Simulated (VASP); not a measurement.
# SiC (P6_3mc) in VASP: vibrations by perturbation theory with PBE

Aim: the vibrations by perturbation theory of SiC with PBE.

Program: VASP 6.6.1. These are calculated values, not measurements. Logs are shortened: lines on timing, memory, paths and dates and some standing lists are left out, and cuts for length are marked.

## (1) The cell of the first run

It takes space group P6_3mc (No. 186, hexagonal). The conventional cell has a = 3.092 Å, b = 3.092 Å, c = 5.074 Å, α = 90.00°, β = 90.00°, γ = 120.00°. Within 2.5 Å of Si (site symmetry 3m) lie 4 C at 1.89 to 1.91 Å. C (site symmetry 3m) has 4 Si at 1.89 to 1.91 Å within 2.5 Å.

## (2) Vibrations by perturbation theory, PBE

INCAR reads:

```
ALGO = Normal
EDIFF = 1E-8
ENCUT = 520
GGA = PE
IBRION = 8
ISIF = 2
ISMEAR = 0
LASPH = T
LCHARG = F
LEPSILON = T
LREAL = F
LWAVE = F
NBANDS = 16
NELM = 60
NSW = 1
PREC = Accurate
SIGMA = 0.01
```

KPOINTS reads:

```
k-points
0
Gamma
  12 12 6
```

POSCAR reads:

```
SiC
1.0
    3.0919143845      0.0000000000      0.0000000000
   -1.5459571922      2.6776764033      0.0000000000
    0.0000000000      0.0000000000      5.0742610161
Si C
2 2
Direct
    0.6666666667      0.3333333333      0.5045776385
    0.3333333333      0.6666666667      0.0045776385
    0.6666666667      0.3333333333      0.8804223515
    0.3333333333      0.6666666667      0.3804223515
```

Potentials or basis: VASP PAW PBE potentials, release 64 (Si, C).

The run is started by

```
cat potpaw_PBE.64/Si/POTCAR potpaw_PBE.64/C/POTCAR > POTCAR
mpirun -np 1 vasp_std > vasp.out
```

OUTCAR:

```text
EDIFF = 1E-8
   ENCUT = 520
   GGA = PE
   IBRION = 8
   ISIF = 2
   ISMEAR = 0
   LASPH = T
   LEPSILON = T
   LREAL = F
   NELM = 60
   NSW = 1
   PREC = Accurate

 ion  position               nearest neighbor table
   1  0.667  0.333  0.505-   4 1.89   4 1.89   4 1.89   3 1.91   2 3.10   2 3.10   2 3.10   2 3.10
                             2 3.10   2 3.10
   2  0.333  0.667  0.005-   3 1.89   3 1.89   3 1.89   4 1.91   1 3.10   1 3.10   1 3.10   1 3.10
                             1 3.10   1 3.10
   3  0.667  0.333  0.880-   2 1.89   2 1.89   2 1.89   1 1.91
   4  0.333  0.667  0.380-   1 1.89   1 1.89   1 1.89   2 1.91

  LATTYP: Found a hexagonal cell.
 ALAT       =     3.0919143845
 C/A-ratio  =     1.6411389143

  Lattice vectors:

 A1 = (   3.0919143845,   0.0000000000,   0.0000000000)
 A2 = (  -1.5459571922,   2.6776764033,   0.0000000000)
 A3 = (   0.0000000000,   0.0000000000,   5.0742610161)

Analysis of symmetry for initial positions (statically):
=====================================================================
 Subroutine PRICEL returns:
 Original cell was already a primitive cell.

 Routine SETGRP: Setting up the symmetry group for a
 hexagonal supercell.

 Subroutine GETGRP returns: Found 12 space group operations
 (whereof  6 operations were pure point group operations)
 out of a pool of 24 trial point group operations.

The static configuration has the point symmetry C_3v.
 The point group associated with its full space group is C_6v.

Analysis of symmetry for dynamics (positions and initial velocities):
=====================================================================
 Subroutine PRICEL returns:
 Original cell was already a primitive cell.

 Routine SETGRP: Setting up the symmetry group for a
 hexagonal supercell.

 Subroutine GETGRP returns: Found 12 space group operations
 (whereof  6 operations were pure point group operations)
 out of a pool of 24 trial point group operations.

The dynamic configuration has the point symmetry C_3v.
 The point group associated with its full space group is C_6v.

 Subroutine INISYM returns: Found 12 space group operations
 (whereof  6 operations are pure point group operations),
 and found     1 'primitive' translations

----------------------------------------------------------------------------------------

                                     Primitive cell

  volume of cell :      42.0105

  direct lattice vectors                    reciprocal lattice vectors
     3.091914384  0.000000000  0.000000000     0.323424221  0.186729061  0.000000000
    -1.545957192  2.677676403  0.000000000     0.000000000  0.373458122  0.000000000
     0.000000000  0.000000000  5.074261016     0.000000000  0.000000000  0.197073031

  length of vectors
     3.091914384  3.091914384  5.074261016     0.373458122  0.373458122  0.197073031

  position of ions in fractional coordinates (direct lattice)
     0.666666667  0.333333333  0.504577639
     0.333333333  0.666666667  0.004577639
     0.666666667  0.333333333  0.880422352
     0.333333333  0.666666667  0.380422352

  ion indices of the primitive-cell ions
   primitive index   ion index
[... 649 lines left out ...]
     0.00000  0.47170  0.00000
     0.00000  0.00000 -0.81789

[... ionic steps 4 to 9 ...]

--------------------------------------- Ionic step       10  -------------------------------------------

------------------------ aborting loop because EDIFF is reached ----------------------------------------

[... ionic steps 11 to 11 ...]

--------------------------------------- Ionic step       12  -------------------------------------------

 Free energy of the ion-electron system (eV)
  ---------------------------------------------------
  ---------------------------------------------------
  free energy    TOTEN  =        -0.13501742 eV

  energy without entropy =       -0.13501742

------------------------ aborting loop because EDIFF is reached ----------------------------------------

 INTERNAL STRAIN TENSOR  FOR ION    3  DIRECTION 3   (eV/Angst):
 -----------------------------------------------------------------------------
     4.64444  0.00000 -0.00000
     0.00000  4.64444  0.00000
     0.00000  0.00000 -8.75116

 MACROSCOPIC STATIC DIELECTRIC TENSOR (including local field effects in DFT)
 ------------------------------------------------------
           6.960569     0.000000     0.000000
           0.000000     6.960569     0.000000
          -0.000000     0.000000     7.325657
 ------------------------------------------------------

 PIEZOELECTRIC TENSOR (including local field effects)  for field in x, y, z        (e  Angst)
          XX          YY          ZZ          XY          YZ          ZX
  --------------------------------------------------------------------------------
  x     0.00000    -0.00000     0.00000    -0.00000     0.00000     1.53570
  y    -0.00000    -0.00000     0.00000     0.00000     1.53570     0.00000
  z     1.23683     1.23683    -2.14458     0.00000     0.00000     0.00000

 PIEZOELECTRIC TENSOR (including local field effects)  for field in x, y, z        (C/m^2)
          XX          YY          ZZ          XY          YZ          ZX
  --------------------------------------------------------------------------------
  x     0.00000    -0.00000     0.00000    -0.00000     0.00000     0.58568
  y    -0.00000    -0.00000     0.00000     0.00000     0.58568     0.00000
  z     0.47170     0.47170    -0.81789     0.00000     0.00000     0.00000

 BORN EFFECTIVE CHARGES (including local field effects) (in |e|, cummulative output)
 ---------------------------------------------------------------------------------
 ion    1
    1     2.64540     0.00000    -0.00000
    2     0.00000     2.64540    -0.00000
    3     0.00000    -0.00000     2.84430
 ion    2
    1     2.64540     0.00000     0.00000
    2     0.00000     2.64540     0.00000
    3    -0.00000    -0.00000     2.84430
 ion    3
    1    -2.64540    -0.00000    -0.00000
    2    -0.00000    -2.64540     0.00000
    3    -0.00000     0.00000    -2.84430
 ion    4
    1    -2.64540    -0.00000     0.00000
    2    -0.00000    -2.64540     0.00000
    3     0.00000     0.00000    -2.84430

 INTERNAL STRAIN TENSOR FOR ION    4 for displacements in x,y,z  (eV/Angst):
          X           Y           Z          XY          YZ          ZX
  --------------------------------------------------------------------------------
  x    -0.00000     0.00000     0.00000    -8.84380     0.00000     5.25516
  y    -8.84380     8.84380    -0.00000     0.00000     5.48805     0.00000
  z     4.64444     4.64444    -8.75116     0.00000    -0.00000    -0.00000

 SECOND DERIVATIVES (NOT SYMMETRIZED)
 ------------------------------------
               1X          1Y          1Z          2X          2Y          2Z          3X          3Y          3Z          4X          4Y          4Z
  1X   -19.369302   -0.000000   -0.000000    0.620375    0.000000    0.000000    2.159627    0.000000   -0.000000   16.589300    0.000000   -0.000000
  1Y    -0.000000  -19.369302    0.000000    0.000000    0.620375   -0.000000    0.000000    2.159627    0.000000    0.000000   16.589300    0.000000
  1Z     0.000000    0.000000  -26.314555   -0.000000    0.000000    8.934646   -0.000000    0.000000    8.398921    0.000000    0.000000    8.980989
  2X     0.620375    0.000000   -0.000000  -19.369302   -0.000000    0.000000   16.589300    0.000000    0.000000    2.159627    0.000000    0.000000
  2Y     0.000000    0.620375    0.000000   -0.000000  -19.369302    0.000000    0.000000   16.589300    0.000000    0.000000    2.159627    0.000000
  2Z     0.000000   -0.000000    8.934646   -0.000000    0.000000  -26.314555   -0.000000    0.000000    8.980989    0.000000    0.000000    8.398921
  3X     2.159196    0.000000   -0.000000   16.588089    0.000000    0.000000  -18.742095   -0.000000    0.000000   -0.005189   -0.000000    0.000000
  3Y     0.000000    2.159196    0.000000    0.000000   16.588089   -0.000000   -0.000000  -18.742095    0.000000   -0.000000   -0.005189   -0.000000
  3Z     0.000000   -0.000000    8.349278    0.000000    0.000000    9.030060    0.000000   -0.000000  -23.374947   -0.000000   -0.000000    5.995609
  4X    16.588089    0.000000    0.000000    2.159196    0.000000    0.000000   -0.005189   -0.000000    0.000000  -18.742095   -0.000000    0.000000
  4Y     0.000000   16.588089    0.000000    0.000000    2.159196   -0.000000   -0.000000   -0.005189    0.000000   -0.000000  -18.742095    0.000000
  4Z    -0.000000   -0.000000    9.030060    0.000000   -0.000000    8.349278    0.000000    0.000000    5.995609    0.000000    0.000000  -23.374947

 Eigenvectors and eigenvalues of the dynamical matrix
 ----------------------------------------------------

   1 f  =   24.451490 THz   153.633240 2PiTHz  815.613898 cm-1   101.123190 meV
             X         Y         Z           dx          dy          dz
      1.545957  0.892559  2.560359    -0.000000    0.000000   -0.020399
     -0.000000  1.785118  0.023228    -0.000000    0.000000    0.020399
      1.545957  0.892559  4.467493     0.000000   -0.000000   -0.706812
     -0.000000  1.785118  1.930362     0.000000   -0.000000    0.706812
[... 71 lines left out ...]
  12 f/i=    0.000468 THz     0.002942 2PiTHz    0.015619 cm-1     0.001936 meV
             X         Y         Z           dx          dy          dz
      1.545957  0.892559  2.560359    -0.441576   -0.393984    0.000000
     -0.000000  1.785118  0.023228    -0.441576   -0.393984    0.000000
      1.545957  0.892559  4.467493    -0.288787   -0.257661    0.000000
     -0.000000  1.785118  1.930362    -0.288787   -0.257661    0.000000

--------------------------------------------------------------------------------------------------------

 MACROSCOPIC STATIC DIELECTRIC TENSOR IONIC CONTRIBUTION
 ------------------------------------------------------
           3.215601     0.000000    -0.000000
           0.000000     3.215601     0.000000
          -0.000000     0.000000     4.010022
 ------------------------------------------------------

 ELASTIC MODULI CONTR FROM IONIC RELAXATION (kBar)
 Direction    XX          YY          ZZ          XY          YZ          ZX
 --------------------------------------------------------------------------------
 XX        -413.4780    224.0005    178.5466     -0.0000     -0.0000      0.0000
 YY         224.0005   -413.4780    178.5466     -0.0000      0.0000     -0.0000
 ZZ         178.5466    178.5466   -336.4924      0.0000      0.0000     -0.0000
 XY          -0.0000     -0.0000      0.0000   -318.7393      0.0000     -0.0000
 YZ          -0.0000      0.0000      0.0000      0.0000   -106.0943     -0.0000
 ZX           0.0000     -0.0000     -0.0000     -0.0000     -0.0000   -111.9007
 --------------------------------------------------------------------------------

 PIEZOELECTRIC TENSOR IONIC CONTR  for field in x, y, z        (C/m^2)
          XX          YY          ZZ          XY          YZ          ZX
  --------------------------------------------------------------------------------
  x     0.00000    -0.00000    -0.00000    -0.00000    -0.00000    -0.56444
  y    -0.00000     0.00000     0.00000     0.00000    -0.54960    -0.00000
  z    -0.57998    -0.57998     1.09303    -0.00000    -0.00000     0.00000
```

Run time: 22 min. Hardware: 1 thread of AMD EPYC 7R13 (Zen 3), shared host; peak memory 0.65 GiB.

What came out:

* Electronic dielectric tensor (diagonal): 6.96, 6.96, 7.33
* Born charges (mean of the diagonal): Si +2.71; C -2.71 e
* Highest phonon frequency at Γ, LO-TO splitting left out: 816 cm⁻¹

Phonon frequencies in cm⁻¹ (negative: imaginary):
```
              q point                                frequencies
(0.000, 0.000, 0.000)  0 0 0 257 257 584 743 743 750 778 778 816
```

Electronic dielectric tensor:
```
6.96 0.00 0.00
0.00 6.96 0.00
0.00 0.00 7.33
```

Born effective charge tensors (e):
atom 1, Si
```
2.65 0.00 0.00
0.00 2.65 0.00
0.00 0.00 2.84
```
atom 2, Si
```
2.65 0.00 0.00
0.00 2.65 0.00
0.00 0.00 2.84
```
atom 3, C
```
-2.65  0.00  0.00
 0.00 -2.65  0.00
 0.00  0.00 -2.84
```
atom 4, C
```
-2.65  0.00  0.00
 0.00 -2.65  0.00
 0.00  0.00 -2.84
```
